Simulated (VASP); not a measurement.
Set up this calculation in VASP 6.6.1, as the native input.

| Property | Result |
| --- | --- |
| Task | single point |
| Functional | PBE |
| Potentials or basis | VASP PAW PBE potentials, release 64 (Si, O) |
| Cutoff | 520 eV |
| k mesh | 1 × 1 × 1 |
| Occupations | fermi-dirac, width 0.01 eV |
| Spin | no spin polarisation |
| Dipole correction | no |
| Further INCAR settings | ALGO = Normal; EDIFF = 1e-06; NBANDS = 78 |

The structure of Si8O15 (a cell with a defect) (vacancy hop of O) lies in POSCAR:

```
Si8O15
1.0
    0.0000000000      5.0813926900      7.0944098900
    5.0813926900      0.0000000000      7.0944098900
    5.0813926900      5.0813926900      0.0000000000
Si O
8 15
Direct
    0.2665821051      0.2287540898      0.5444729051
    0.7545694318      0.7412264363      1.0416247529
    0.1412949621      0.5990641490      0.1500100187
    0.6483388247      0.0693965584      0.6399617258
    0.3443300045      0.9031144113      0.3776260072
    0.8243275851      0.4235955173      0.8608082669
   -0.0225565904      0.0270447720      0.2251288108
    0.4636136378      0.5151674176      0.6995824308
    0.0631650454      0.3530361673      0.7263533494
    0.5540454853      0.8763474800      0.2144200198
    0.4722645593      0.3111130699      0.6847991354
    1.0260324707      0.8309552428      0.1765913714
    0.5268210068      0.0147974025      0.5821497702
    0.9633480885      0.5883719518      1.1387960778
    0.1930875091      0.9687868578      0.2399994680
    0.6717946054      0.4765009014      0.7299803478
   -0.1424613015      0.2276571119      0.0516269519
    0.2258147873      0.0955847421      0.4918646408
    0.7127425717      0.6132690552      0.9760719962
    0.3042574190      0.5695449262      0.9251144050
    0.8248155787      0.0749642619      0.4473027940
    0.2560951815      0.4169957554      0.3446970001
    0.7741382323      0.9025455489      0.8305883648
```

The input as run:

INCAR

```
SYSTEM = Si8O15
PREC = Accurate ; ENCUT = 520
EDIFF = 1E-6 ; ISMEAR = -1
SIGMA = 0.01 ; LREAL = .False.
LASPH = .True. ; NELM = 120
ALGO = Normal ; ISIF = 2
LWAVE = .False. ; LCHARG = .True.
GGA = PE ; LELF = .True.
LVHAR = .True. ; NBANDS = 78
GGA_COMPAT = .False.
```

KPOINTS

```
Automatic mesh
0
Gamma
  1 1 1
  0 0 0
```

Potentials or basis: VASP PAW PBE potentials, release 64 (Si, O).

The run is started by

```bash
$ cat potpaw_PBE.64/Si/POTCAR potpaw_PBE.64/O/POTCAR > POTCAR
$ mpirun -np 1 vasp_gam > vasp.out
```

It gave:

```json
{"Pressure": "-4.1 GPa", "Largest force": "3.049 eV/Å", "Band gap on the k mesh": "4.07 eV"}
```

Caveat: the k points lie up to 0.98 Å⁻¹ apart.

It took 93 s on 1 thread of Intel(R) Xeon(R) Platinum 8488C (Sapphire Rapids), on a shared host, peak memory 0.53 GiB.
